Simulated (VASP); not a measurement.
A run of VASP 6.6.1:

The input INCAR:

```
PREC     = Accurate       # precision mode
ENCUT    = 600            # plane-wave cutoff, eV
EDIFF    = 1E-6           # SCF threshold, eV
ISMEAR   = 0              # smearing method
SIGMA    = 0.1            # smearing width, eV
LREAL    = False          # projectors in reciprocal space
LASPH    = True           # aspherical terms in the spheres
NELM     = 200            # most SCF steps
ALGO     = Normal         # electronic algorithm
ISIF     = 2              # what is computed and relaxed
LWAVE    = False          # write WAVECAR
LCHARG   = False          # write CHGCAR
ISPIN    = 2              # spin polarisation
MAGMOM   = 1 1 1 1        # initial moments
LORBIT   = 11             # projections on sites
GGA      = PE             # functional
NBANDS   = 20             # bands
GGA_COMPAT= False
```

File KPOINTS:

```
regular mesh
0
Gamma
  8 8 4
```

File POSCAR:

```
C
1.0
    2.4450757468      0.0000000000      0.0000000000
    0.0000000000      2.4450757468      0.0000000000
    0.0000000000      0.0000000000      4.1577440658
C
4
Direct
    0.0000000000      0.5000000000      0.0000000000
    0.5000000000      0.0000000000      0.5000000000
    0.0000000000      0.0000000000      0.2500000000
    0.0000000000      0.0000000000      0.7500000000
```

Potentials or basis: VASP PAW PBE potentials, release 64 (C).

Launch:

```bash
$ cat potpaw_PBE.64/C/POTCAR > POTCAR
$ mpirun -np 1 vasp_std > vasp.out
```

Hardware: 1 thread of Intel Xeon 8481C (shared host).

Question: Estimate the wall time of this run.

Answer: Run time: 24 s on 1 thread of Intel Xeon 8481C, with other jobs on the host, peak memory 0.16 GiB. Counts: scf iterations 14, k points 45.
